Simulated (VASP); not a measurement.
# CaO (P6_3/mmc) in VASP: single point with PBE

Aim: the single point of CaO with PBE.

All numbers are computed with VASP 6.6.1; they aren't measurements. Logs are shortened: lines on timing, memory, paths and dates and some standing lists are left out, and cuts for length are marked.

### Step 1. The cell of the first run

It takes space group P6_3/mmc (No. 194, hexagonal). The conventional cell has a = 3.992 Å, b = 3.992 Å, c = 4.785 Å, α = 90.00°, β = 90.00°, γ = 120.00°. Within 3.0 Å of Ca (site symmetry -6m2) lie 5 O at 2.30 to 2.39 Å. Within 3.0 Å of O (site symmetry -6m2) lie 5 Ca at 2.30 to 2.39 Å.

### Step 2. Single point, PBE

INCAR reads:

```
SYSTEM = CaO
PREC     = Accurate       ! precision mode
ENCUT    = 600            ! plane-wave cutoff, eV
EDIFF    = 1E-6           ! SCF threshold, eV
ISMEAR   = 0              ! smearing method
SIGMA    = 0.1            ! smearing width, eV
LREAL    = .False.        ! projectors in reciprocal space
LASPH    = .True.         ! aspherical terms in the spheres
NELM     = 120            ! most SCF steps
ALGO     = Normal         ! electronic algorithm
ISIF     = 2              ! what is computed and relaxed
LWAVE    = .False.        ! write WAVECAR
LCHARG   = .False.        ! write CHGCAR
GGA      = PE             ! functional
NBANDS   = 24             ! bands
GGA_COMPAT= .False.
```

KPOINTS reads:

```
regular mesh
0
Gamma
  6 6 4
  0 0 0
```

POSCAR reads:

```
CaO
1.0
    3.9919758245      0.0000000000      0.0000000000
   -1.9959879122      3.4571524753      0.0000000000
    0.0000000000      0.0000000000      4.7848400100
Ca O
2 2
Direct
    0.3333333300      0.6666666700      0.7500000000
    0.6666666700      0.3333333300      0.2500000000
    0.3333333300      0.6666666700      0.2500000000
    0.6666666700      0.3333333300      0.7500000000
```

Potentials or basis: VASP PAW PBE potentials, release 64 (Ca_sv, O).

On the command line:

```
$ cat potpaw_PBE.64/Ca_sv/POTCAR potpaw_PBE.64/O/POTCAR > POTCAR
$ mpirun -np 1 vasp_std > vasp.out
```

OUTCAR:

```text
SYSTEM = CaO
   PREC = Accurate
   ENCUT = 600
   EDIFF = 1E-6
   ISMEAR = 0
   LREAL = .False.
   LASPH = .True.
   NELM = 120
   ISIF = 2
   GGA = PE

 ion  position               nearest neighbor table
   1  0.333  0.667  0.750-   4 2.30   4 2.30   4 2.30   3 2.39   3 2.39
   2  0.667  0.333  0.250-   3 2.30   3 2.30   3 2.30   4 2.39   4 2.39
   3  0.333  0.667  0.250-   2 2.30   2 2.30   2 2.30   1 2.39   1 2.39
   4  0.667  0.333  0.750-   1 2.30   1 2.30   1 2.30   2 2.39   2 2.39

  LATTYP: Found a hexagonal cell.
 ALAT       =     3.9919758245
 C/A-ratio  =     1.1986144757

  Lattice vectors:

 A1 = (   3.9919758245,   0.0000000000,   0.0000000000)
 A2 = (  -1.9959879122,   3.4571524753,   0.0000000000)
 A3 = (   0.0000000000,   0.0000000000,   4.7848400100)

Analysis of symmetry for initial positions (statically):
=====================================================================
 Subroutine PRICEL returns:
 Original cell was already a primitive cell.

 Routine SETGRP: Setting up the symmetry group for a
 hexagonal supercell.

 Subroutine GETGRP returns: Found 24 space group operations
 (whereof 12 operations were pure point group operations)
 out of a pool of 24 trial point group operations.

The static configuration has the point symmetry D_3d.
 The point group associated with its full space group is D_6h.

Analysis of symmetry for dynamics (positions and initial velocities):
=====================================================================
 Subroutine PRICEL returns:
 Original cell was already a primitive cell.

 Routine SETGRP: Setting up the symmetry group for a
 hexagonal supercell.

 Subroutine GETGRP returns: Found 24 space group operations
 (whereof 12 operations were pure point group operations)
 out of a pool of 24 trial point group operations.

The dynamic configuration has the point symmetry D_3d.
 The point group associated with its full space group is D_6h.

 Subroutine INISYM returns: Found 24 space group operations
 (whereof 12 operations are pure point group operations),
 and found     1 'primitive' translations

----------------------------------------------------------------------------------------

                                     Primitive cell

  volume of cell :      66.0350

  direct lattice vectors                    reciprocal lattice vectors
     3.991975824  0.000000000  0.000000000     0.250502519  0.144627697  0.000000000
    -1.995987912  3.457152475  0.000000000     0.000000000  0.289255394  0.000000000
     0.000000000  0.000000000  4.784840010     0.000000000  0.000000000  0.208993404

  length of vectors
     3.991975824  3.991975824  4.784840010     0.289255394  0.289255394  0.208993404

  position of ions in fractional coordinates (direct lattice)
     0.333333330  0.666666670  0.750000000
     0.666666670  0.333333330  0.250000000
     0.333333330  0.666666670  0.250000000
     0.666666670  0.333333330  0.750000000

  ion indices of the primitive-cell ions
   primitive index   ion index
                 1           1
                 2           2
                 3           3
                 4           4

----------------------------------------------------------------------------------------

 KPOINTS: regular mesh

Automatic generation of k-mesh.
 Grid dimensions read from file:
 generate k-points for:    6    6    4

 Generating k-lattice:

  Cartesian coordinates                     Fractional coordinates (reciprocal lattice)
     0.041750420  0.024104616  0.000000000     0.166666667  0.000000000  0.000000000
     0.000000000  0.048209232  0.000000000     0.000000000  0.166666667  0.000000000
     0.000000000  0.000000000  0.052248351     0.000000000  0.000000000  0.250000000

  Length of vectors
     0.048209232  0.048209232  0.052248351

  Shift w.r.t. Gamma in fractional coordinates (k-lattice)
     0.000000000  0.000000000  0.000000000

 Subroutine IBZKPT returns following result:
 ===========================================

 Found     21 irreducible k-points:

 Following reciprocal coordinates:
            Coordinates               Weight
  0.000000  0.000000  0.000000      1.000000
  0.166667  0.000000  0.000000      6.000000
  0.333333 -0.000000  0.000000      6.000000
  0.500000  0.000000  0.000000      3.000000
  0.166667  0.166667  0.000000      6.000000
  0.333333  0.166667  0.000000     12.000000
[... 13 lines left out ...]
  0.333333  0.166667  0.500000     12.000000
  0.333333  0.333333  0.500000      2.000000
   k-points           NKPTS =     21   k-points in BZ     NKDIM =     21   number of bands    NBANDS=     24
   number of dos      NEDOS =    301   number of ions     NIONS =      4
   total plane-waves  NPLWV =  40960
   dimension x,y,z NGX =    32 NGY =   32 NGZ =   40
   dimension x,y,z NGXF=    64 NGYF=   64 NGZF=   80
   ions per type =               2   2
   NGX,Y,Z   is equivalent  to a cutoff of  13.33, 13.33, 13.90 a.u.
   NGXF,Y,Z  is equivalent  to a cutoff of  26.65, 26.65, 27.80 a.u.
 SYSTEM =  CaO
   PREC   = accura    normal or accurate (medium, high low for compatibility)
   ISTART =      0    job   : 0-new  1-cont  2-samecut
   ICHARG =      2    charge: 1-file 2-atom 10-const
   ISPIN  =      1    spin polarized calculation?
   LNONCOLLINEAR =      F non collinear calculations
   LSORBIT =      F    spin-orbit coupling
   LASPH  =      T    aspherical Exc in radial PAW
   ENCUT  =  600.0 eV  44.10 Ry    6.64 a.u.   7.97  7.97  9.56*2*pi/ulx,y,z
   NELM   =    120;   NELMIN=  2; NELMDL= -5     # of ELM steps
   EDIFF  = 0.1E-05   stopping-criterion for ELM
   LREAL  =      F    real-space projection
   EDIFFG = 0.1E-04   stopping-criterion for IOM
   NSW    =      0    number of steps for IOM
   IBRION =     -1    ionic relax: 0-MD 1-quasi-New 2-CG
   NFREE  =      0    steps in history (QN), initial steepest desc. (CG)
   ISIF   =      2    stress and relaxation
   ISYM   =      2    0-nonsym 1-usesym 2-fastsym
   POTIM  = 0.5000    time-step for ionic-motion
   TEBEG  =    0.0;   TEEND  =   0.0 temperature during run
   PSTRESS=    0.0 pullay stress
   NELECT =      32.0000    total number of electrons
   NUPDOWN=      -1.0000    fix difference up-down
   EMIN   =  10.00;   EMAX   =-10.00  energy-range for DOS
   EFERMI =   0.00;   METHOD = LEGACY
   ISMEAR =     0;   SIGMA  =   0.10  broadening in eV -4-tet -1-fermi 0-gaus
   EFERMI_NEDOS =   21; number of points for ismear=-14 and -15
   IALGO  =     38    algorithm
   IMIX   =      4    mixing-type and parameters
     AMIX     =   0.40;   BMIX     =  1.00
     AMIX_MAG =   1.60;   BMIX_MAG =  1.00
  volume/ion in A,a.u.               =      16.51       111.41
  Fermi-wavevector in a.u.,A,eV,Ry     =   1.285879  2.429960 22.497037  1.653486
  Thomas-Fermi vector in A             =   2.417987
   LORBIT       =      0    0 simple, 1 ext, 2 COOP (PROOUT), +10 PAW based schemes
   GGA     = PE    functional components
   LHFCALC =     F    Hartree Fock is set to
   AEXX    =    0.0000 exact exchange contribution
   IVDW    =     0    specifies the selected vdW correction
   LEPSILON=     F    determine dielectric tensor
   LRPA    =     F    only Hartree local field effects (RPA)
 non-spin polarized calculation
 Gauss-broadening in eV      SIGMA  =   0.10
  energy-cutoff  :      600.00
  volume of cell :       66.03
 maximum number of plane-waves:      2226
 NGX is ok and might be reduce to    32

 number of electron      32.0000000 magnetization

 Free energy of the ion-electron system (eV)
  ---------------------------------------------------
  ext. energy  EPLUGINS =         0.00000000
  ---------------------------------------------------
  free energy    TOTEN  =       -25.35021030 eV

  energy without entropy =      -25.35021030  energy(sigma->0) =      -25.35021030

 E-fermi :   1.8199     XC(G=0):  -9.3947

 val. band max:        1.3448934674   @ k =   0.0000   0.0000   0.0000
 cond. band min:       4.5067640832   @ k =   0.0000   0.0000   0.0000
 fundamental gap:      3.1618706158
 Fermi energy:         1.8199356174

 k-point     1 :       0.0000    0.0000    0.0000
  band No.  band energies     occupation
      1     -36.3098      2.00000
      2     -36.1792      2.00000
      3     -17.6474      2.00000
      4     -17.4071      2.00000
      5     -17.4071      2.00000
      6     -17.2113      2.00000
[... 16 lines left out ...]
     23       9.7745      0.00000
     24       9.8939      0.00000

 k-point     2 :       0.1667    0.0000    0.0000
  band No.  band energies     occupation
      1     -36.2989      2.00000
      2     -36.1837      2.00000
      3     -17.6108      2.00000
      4     -17.5175      2.00000
      5     -17.4295      2.00000
      6     -17.3453      2.00000
[... 16 lines left out ...]
     23       9.4399      0.00000
     24       9.7046      0.00000

 k-point     3 :       0.3333   -0.0000    0.0000
  band No.  band energies     occupation
      1     -36.2725      2.00000
      2     -36.1972      2.00000
      3     -17.7206      2.00000
      4     -17.5759      2.00000
      5     -17.5180      2.00000
      6     -17.4706      2.00000
[... 16 lines left out ...]
     23       9.5521      0.00000
     24       9.7238      0.00000
[... 433 lines left out ...]
 k-point    20 :       0.3333    0.1667    0.5000
  band No.  band energies     occupation
      1     -36.2305      2.00000
      2     -36.2305      2.00000
      3     -18.0588      2.00000
      4     -18.0588      2.00000
      5     -17.3759      2.00000
      6     -17.3759      2.00000
[... 16 lines left out ...]
     23       9.8653      0.00000
     24       9.8653      0.00000

 k-point    21 :       0.3333    0.3333    0.5000
  band No.  band energies     occupation
      1     -36.2289      2.00000
      2     -36.2289      2.00000
      3     -18.0914      2.00000
      4     -18.0914      2.00000
      5     -17.4060      2.00000
      6     -17.4060      2.00000
[... 16 lines left out ...]
     23       9.8669      0.00000
     24       9.8669      0.00000

------------------------ aborting loop because EDIFF is reached ----------------------------------------

  FORCE on cell =-STRESS in cart. coord.  units (eV):
  Direction    XX          YY          ZZ          XY          YZ          ZX
  --------------------------------------------------------------------------------------
  -------------------------------------------------------------------------------------
  Total        0.5166529      0.5166529      0.6708262      0.0000000      0.0000000      0.0000000
  in kB       12.5353244     12.5353244     16.2759658      0.0000000      0.0000000      0.0000000
  external PRESSURE =      13.7822049 kB  Pullay stress =       0.0000000 kB

 VOLUME and BASIS-vectors are now :
 -----------------------------------------------------------------------------
  energy-cutoff  :      600.00
  volume of cell :       66.03
      direct lattice vectors                 reciprocal lattice vectors
     3.991975824  0.000000000  0.000000000     0.250502519  0.144627697  0.000000000
    -1.995987912  3.457152475  0.000000000     0.000000000  0.289255394  0.000000000
     0.000000000  0.000000000  4.784840010     0.000000000  0.000000000  0.208993404

 POSITION                                       TOTAL-FORCE (eV/Angst)
 -----------------------------------------------------------------------------------
     -0.00000      2.30477      3.58863         0.000000     -0.000000      0.000000
      1.99599      1.15238      1.19621        -0.000000     -0.000000      0.000000
     -0.00000      2.30477      1.19621        -0.000000      0.000000      0.000000
      1.99599      1.15238      3.58863         0.000000      0.000000      0.000000
 -----------------------------------------------------------------------------------
    total drift:                               -0.000003      0.000001     -0.000000

  FREE ENERGIE OF THE ION-ELECTRON SYSTEM (eV)
  ---------------------------------------------------
  free  energy   TOTEN  =       -25.3502103018 eV

  energy  without entropy=      -25.3502103018  energy(sigma->0) =      -25.35021030
```

Wall time 28 s (1 thread of Intel Xeon Platinum 8375C at 2.90GHz (Ice Lake), shared host); peak memory 0.2 GiB.

What came out:

| Property | Result |
| --- | --- |
| Free energy | -25.3502 eV |
| Pressure | 1.4 GPa |
| Band gap on the k mesh | 3.16 eV |

Stress tensor (GPa, compression positive):
```
1.25 0.00 0.00
0.00 1.25 0.00
0.00 0.00 1.63
```
